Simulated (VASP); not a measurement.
# Be (P6_3/mmc) in VASP: further runs

Runs on Be. Level: PBE. Tasks: single point.

Everything below comes from runs of VASP 6.6.1. Logs are shortened: lines on timing, memory, paths and dates and some standing lists are left out, and cuts for length are marked.

## Step 1: The cell of the first run

The structure is hexagonal, space group P6_3/mmc (No. 194). The conventional cell has a = 2.357 Å, b = 2.357 Å, c = 3.781 Å, α = 90.00°, β = 90.00°, γ = 120.00°. Be (site symmetry -6m2) has 12 Be at 2.33 to 2.36 Å within 3.1 Å.

## Step 2: Single point, PBE (strain +0.025 along x and y, +0.050 along z)

INCAR reads:

```
SYSTEM = Be
PREC = Accurate ; ENCUT = 600
EDIFF = 1E-6 ; ISMEAR = 0
SIGMA = 0.15 ; LREAL = .FALSE.
LASPH = .TRUE. ; NELM = 120
ALGO = Normal ; ISIF = 2
LWAVE = .FALSE. ; LCHARG = .FALSE.
GGA = PE ; NBANDS = 9
GGA_COMPAT = .FALSE.
```

KPOINTS reads:

```
regular mesh
0
G
  24 24 14
  0 0 0
```

POSCAR reads:

```
Be
1.0
    2.3569895345      0.0000000000      0.0000000000
   -1.1784947673      2.0412128133      0.0000000000
    0.0000000000      0.0000000000      3.7809450000
Be
2
Direct
    0.3333333333      0.6666666667      0.2500000000
    0.6666666667      0.3333333333      0.7500000000
```

Potentials or basis: VASP PAW PBE potentials, release 64 (Be).

Started as:

```console
$ cat potpaw_PBE.64/Be/POTCAR > POTCAR
$ mpirun -np 1 vasp_std > vasp.out
```

OUTCAR:

```text
SYSTEM = Be
   PREC = Accurate
   ENCUT = 600
   EDIFF = 1E-6
   ISMEAR = 0
   LREAL = .FALSE.
   LASPH = .TRUE.
   NELM = 120
   ISIF = 2
   GGA = PE

 ion  position               nearest neighbor table
   1  0.333  0.667  0.250-   2 2.33   2 2.33   2 2.33   2 2.33   2 2.33   2 2.33
   2  0.667  0.333  0.750-   1 2.33   1 2.33   1 2.33   1 2.33   1 2.33   1 2.33

  LATTYP: Found a hexagonal cell.
 ALAT       =     2.3569895345
 C/A-ratio  =     1.6041416157

  Lattice vectors:

 A1 = (   2.3569895345,   0.0000000000,   0.0000000000)
 A2 = (  -1.1784947673,   2.0412128133,   0.0000000000)
 A3 = (   0.0000000000,   0.0000000000,   3.7809450000)

Analysis of symmetry for initial positions (statically):
=====================================================================
 Subroutine PRICEL returns:
 Original cell was already a primitive cell.

 Routine SETGRP: Setting up the symmetry group for a
 hexagonal supercell.

 Subroutine GETGRP returns: Found 24 space group operations
 (whereof 12 operations were pure point group operations)
 out of a pool of 24 trial point group operations.

The static configuration has the point symmetry D_3d.
 The point group associated with its full space group is D_6h.

Analysis of symmetry for dynamics (positions and initial velocities):
=====================================================================
 Subroutine PRICEL returns:
 Original cell was already a primitive cell.

 Routine SETGRP: Setting up the symmetry group for a
 hexagonal supercell.

 Subroutine GETGRP returns: Found 24 space group operations
 (whereof 12 operations were pure point group operations)
 out of a pool of 24 trial point group operations.

The dynamic configuration has the point symmetry D_3d.
 The point group associated with its full space group is D_6h.

 Subroutine INISYM returns: Found 24 space group operations
 (whereof 12 operations are pure point group operations),
 and found     1 'primitive' translations

----------------------------------------------------------------------------------------

                                     Primitive cell

  volume of cell :      18.1906

  direct lattice vectors                    reciprocal lattice vectors
     2.356989534  0.000000000  0.000000000     0.424270021  0.244952411  0.000000000
    -1.178494767  2.041212813  0.000000000     0.000000000  0.489904822  0.000000000
     0.000000000  0.000000000  3.780945000     0.000000000  0.000000000  0.264484144

  length of vectors
     2.356989534  2.356989534  3.780945000     0.489904822  0.489904822  0.264484144

[... 83 lines left out ...]
   NSW    =      0    number of steps for IOM
   IBRION =     -1    ionic relax: 0-MD 1-quasi-New 2-CG
   NFREE  =      0    steps in history (QN), initial steepest desc. (CG)
   ISIF   =      2    stress and relaxation
   ISYM   =      2    0-nonsym 1-usesym 2-fastsym
   POTIM  = 0.5000    time-step for ionic-motion
   TEBEG  =    0.0;   TEEND  =   0.0 temperature during run
   PSTRESS=    0.0 pullay stress
   NELECT =       4.0000    total number of electrons
   NUPDOWN=      -1.0000    fix difference up-down
   EMIN   =  10.00;   EMAX   =-10.00  energy-range for DOS
   EFERMI =   0.00;   METHOD = LEGACY
   ISMEAR =     0;   SIGMA  =   0.15  broadening in eV -4-tet -1-fermi 0-gaus
   EFERMI_NEDOS =   21; number of points for ismear=-14 and -15
   IALGO  =     38    algorithm
   IMIX   =      4    mixing-type and parameters
     AMIX     =   0.40;   BMIX     =  1.00
     AMIX_MAG =   1.60;   BMIX_MAG =  1.00
  volume/ion in A,a.u.               =       9.10        61.38
  Fermi-wavevector in a.u.,A,eV,Ry     =   0.988127  1.867289 13.284658  0.976395
  Thomas-Fermi vector in A             =   2.119631
   LORBIT       =      0    0 simple, 1 ext, 2 COOP (PROOUT), +10 PAW based schemes
   GGA     = PE    functional components
   LHFCALC =     F    Hartree Fock is set to
   AEXX    =    0.0000 exact exchange contribution
   IVDW    =     0    specifies the selected vdW correction
   LEPSILON=     F    determine dielectric tensor
   LRPA    =     F    only Hartree local field effects (RPA)
 non-spin polarized calculation
 Gauss-broadening in eV      SIGMA  =   0.15
  energy-cutoff  :      600.00
  volume of cell :       18.19
 maximum number of plane-waves:       628
 NGX is ok and might be reduce to    20

 number of electron       4.0000000 magnetization

 Free energy of the ion-electron system (eV)
  ---------------------------------------------------
  ext. energy  EPLUGINS =         0.00000000
  ---------------------------------------------------
  free energy    TOTEN  =        -7.41678338 eV

  energy without entropy =       -7.41426679  energy(sigma->0) =       -7.41552508

 E-fermi :   5.9954     XC(G=0): -10.1550

 val. band max:        5.9899638834   @ k =   0.2917   0.2917   0.0714
 cond. band min:       6.0176461264   @ k =   0.2917   0.2500   0.0000
 fundamental gap:      0.0276822430
 Fermi energy:         5.9953558801

 k-point     1 :       0.0000    0.0000    0.0000
  band No.  band energies     occupation
      1      -4.6594      2.00000
      2       1.8180      2.00000
      3       6.3043      0.00358
      4      20.5809      0.00000
      5      20.5809      0.00000
      6      23.0575      0.00000
      7      23.0575      0.00000
      8      24.2191      0.00000
      9      31.0165      0.00000
[... 265 lines left out ...]
 k-point    24 :       0.4583    0.0417    0.0000
  band No.  band energies     occupation
      1       1.3483      2.00000
      2       3.2189      2.00000
      3       9.1016      0.00000
      4      11.5615      0.00000
      5      12.1043      0.00000
      6      13.6662      0.00000
      7      15.6479      0.00000
      8      20.9773      0.00000
      9      23.8082      0.00000

 [... further k-points ...]
[... 5 lines left out ...]
  --------------------------------------------------------------------------------------
  -------------------------------------------------------------------------------------
  Total       -1.2883262     -1.2883262     -2.0821178      0.0000000      0.0000000      0.0000000
  in kB     -113.4723697   -113.4723697   -183.3874368      0.0000000      0.0000000      0.0000000
  external PRESSURE =    -136.7773921 kB  Pullay stress =       0.0000000 kB

 VOLUME and BASIS-vectors are now :
 -----------------------------------------------------------------------------
  energy-cutoff  :      600.00
  volume of cell :       18.19
      direct lattice vectors                 reciprocal lattice vectors
     2.356989534  0.000000000  0.000000000     0.424270021  0.244952411  0.000000000
    -1.178494767  2.041212813  0.000000000     0.000000000  0.489904822  0.000000000
     0.000000000  0.000000000  3.780945000     0.000000000  0.000000000  0.264484144

 POSITION                                       TOTAL-FORCE (eV/Angst)
 -----------------------------------------------------------------------------------
     -0.00000      1.36081      0.94524        -0.000000      0.000000      0.000000
      1.17849      0.68040      2.83571         0.000000     -0.000000      0.000000
 -----------------------------------------------------------------------------------
    total drift:                                0.000000     -0.000000      0.000000

  FREE ENERGIE OF THE ION-ELECTRON SYSTEM (eV)
  ---------------------------------------------------
  free  energy   TOTEN  =        -7.4167833759 eV

  energy  without entropy=       -7.4142667938  energy(sigma->0) =       -7.41552508
```

stdout:

```text
POSCAR found type information on POSCAR Be
 POSCAR found :  1 types and       2 ions
 scaLAPACK will be used
 LDA part: xc-table for (Slater+PW92), standard interpolation
 POSCAR, INCAR and KPOINTS ok, starting setup
 FFT: planning ... GRIDC
 FFT: planning ... GRID_SOFT
 FFT: planning ... GRID
 WAVECAR not read
 entering main loop
```

It took 77 s on 1 thread of AMD EPYC (Zen 3), shared host; peak memory 0.17 GiB.

Results:

```
Free energy            : -7.4168 eV
Pressure               : -13.7 GPa
Band gap on the k mesh : zero (bands 2 and 3 overlap by 1.81 eV)
```

Stress tensor (GPa, compression positive):
```
-11.35   0.00   0.00
  0.00 -11.35   0.00
  0.00   0.00 -18.34
```

Caveat: the cell differs from its parent crystal (strain +0.025 along x and y, +0.050 along z); the stress differs along the axes, from -18 to -11 GPa.

## Step 3: Single point, PBE (strain -0.025 along x and y, -0.025 along z)

INCAR reads:

```
SYSTEM = Be
PREC     = Accurate       ! precision mode
ENCUT    = 600            ! plane-wave cutoff, eV
EDIFF    = 1E-6           ! SCF threshold, eV
ISMEAR   = 0              ! smearing method
SIGMA    = 0.15           ! smearing width, eV
LREAL    = .FALSE.        ! projectors in reciprocal space
LASPH    = .TRUE.         ! aspherical terms in the spheres
NELM     = 120            ! most SCF steps
ALGO     = Normal         ! electronic algorithm
ISIF     = 2              ! what is computed and relaxed
LWAVE    = .FALSE.        ! write WAVECAR
LCHARG   = .FALSE.        ! write CHGCAR
GGA      = PE             ! functional
NBANDS   = 9              ! bands
GGA_COMPAT= .FALSE.
```

KPOINTS is that of step 2.

POSCAR reads:

```
Be
1.0
    2.2420144353      0.0000000000      0.0000000000
   -1.1210072177      1.9416414566      0.0000000000
    0.0000000000      0.0000000000      3.5108775000
Be
2
Direct
    0.3333333333      0.6666666667      0.2500000000
    0.6666666667      0.3333333333      0.7500000000
```

Potentials or basis: VASP PAW PBE potentials, release 64 (Be).

Started as:

```console
$ cat potpaw_PBE.64/Be/POTCAR > POTCAR
$ mpirun -np 1 vasp_std > vasp.out
```

OUTCAR:

```text
SYSTEM = Be
   PREC = Accurate
   ENCUT = 600
   EDIFF = 1E-6
   ISMEAR = 0
   LREAL = .FALSE.
   LASPH = .TRUE.
   NELM = 120
   ISIF = 2
   GGA = PE

 ion  position               nearest neighbor table
   1  0.333  0.667  0.250-   2 2.18   2 2.18   2 2.18   2 2.18   2 2.18   2 2.18
   2  0.667  0.333  0.750-   1 2.18   1 2.18   1 2.18   1 2.18   1 2.18   1 2.18

  LATTYP: Found a hexagonal cell.
 ALAT       =     2.2420144353
 C/A-ratio  =     1.5659477677

  Lattice vectors:

 A1 = (   2.2420144353,   0.0000000000,   0.0000000000)
 A2 = (  -1.1210072177,   1.9416414566,   0.0000000000)
 A3 = (   0.0000000000,   0.0000000000,   3.5108775000)

Analysis of symmetry for initial positions (statically):
=====================================================================
 Subroutine PRICEL returns:
 Original cell was already a primitive cell.

 Routine SETGRP: Setting up the symmetry group for a
 hexagonal supercell.

 Subroutine GETGRP returns: Found 24 space group operations
 (whereof 12 operations were pure point group operations)
 out of a pool of 24 trial point group operations.

The static configuration has the point symmetry D_3d.
[... 172 lines left out ...]
  band No.  band energies     occupation
      1      -4.2319      2.00000
      2       2.7963      2.00000
      3       8.6318      0.00000
      4      23.6213      0.00000
      5      23.6213      0.00000
      6      26.5675      0.00000
      7      26.5675      0.00000
      8      28.9348      0.00000
      9      34.9056      0.00000
[... 265 lines left out ...]
 k-point    24 :       0.4583    0.0417    0.0000
  band No.  band energies     occupation
      1       2.0450      2.00000
      2       4.3259      2.00000
      3      10.8997      0.00000
      4      14.2003      0.00000
      5      14.3023      0.00000
      6      15.8675      0.00000
      7      18.6860      0.00000
      8      24.6503      0.00000
      9      27.7874      0.00000

 [... further k-points ...]

------------------------ aborting loop because EDIFF is reached ----------------------------------------

  FORCE on cell =-STRESS in cart. coord.  units (eV):
  Direction    XX          YY          ZZ          XY          YZ          ZX
  --------------------------------------------------------------------------------------
  -------------------------------------------------------------------------------------
  Total        0.3742752      0.3742752      0.6048572     -0.0000000      0.0000000     -0.0000000
  in kB       39.2354393     39.2354393     63.4074528     -0.0000000      0.0000000     -0.0000000
  external PRESSURE =      47.2927771 kB  Pullay stress =       0.0000000 kB

 VOLUME and BASIS-vectors are now :
 -----------------------------------------------------------------------------
  energy-cutoff  :      600.00
  volume of cell :       15.28
      direct lattice vectors                 reciprocal lattice vectors
     2.242014435  0.000000000  0.000000000     0.446027458  0.257514073  0.000000000
    -1.121007218  1.941641457  0.000000000     0.000000000  0.515028146  0.000000000
     0.000000000  0.000000000  3.510877500     0.000000000  0.000000000  0.284829078

 POSITION                                       TOTAL-FORCE (eV/Angst)
 -----------------------------------------------------------------------------------
     -0.00000      1.29443      0.87772        -0.000000     -0.000000      0.000000
      1.12101      0.64721      2.63316         0.000000      0.000000      0.000000
 -----------------------------------------------------------------------------------
    total drift:                                0.000000     -0.000000      0.000000

  FREE ENERGIE OF THE ION-ELECTRON SYSTEM (eV)
  ---------------------------------------------------
  free  energy   TOTEN  =        -7.5249287663 eV

  energy  without entropy=       -7.5227302973  energy(sigma->0) =       -7.52382953
```

stdout:

```text
POSCAR found type information on POSCAR Be
 POSCAR found :  1 types and       2 ions
 scaLAPACK will be used
 LDA part: xc-table for (Slater+PW92), standard interpolation
 POSCAR, INCAR and KPOINTS ok, starting setup
 FFT: planning ... GRIDC
 FFT: planning ... GRID_SOFT
 FFT: planning ... GRID
 WAVECAR not read
 entering main loop
```

Run time: 38 s. Hardware: 1 thread of Intel Xeon 8481C, shared host; peak memory 0.18 GiB.

What came out:

```yaml
Free_energy: -7.5249 eV
Pressure: 4.7 GPa
Band_gap_on_the_k_mesh: zero (bands 2 and 3 overlap by 2.13 eV)
```

Levels at points of the mesh, in eV from the Fermi level:
```
           k point  band 1  band 2  band 3  band 4  band 5
(0.00, 0.00, 0.00)  -11.49   -4.46    1.38   16.37   16.37
(0.50, 0.00, 0.00)   -5.10   -3.14    3.78    6.69    7.10
(0.00, 0.00, 0.50)   -9.28   -9.28   11.22   11.22   18.09
(0.50, 0.00, 0.50)   -3.68   -3.68    1.72    1.72   12.32
```

Caveat: the cell differs from its parent crystal (strain -0.025 along x and y, -0.025 along z); the cell stands under pressure.

The gap in the log of VASP goes by the Fermi energy; the results here count the filled bands.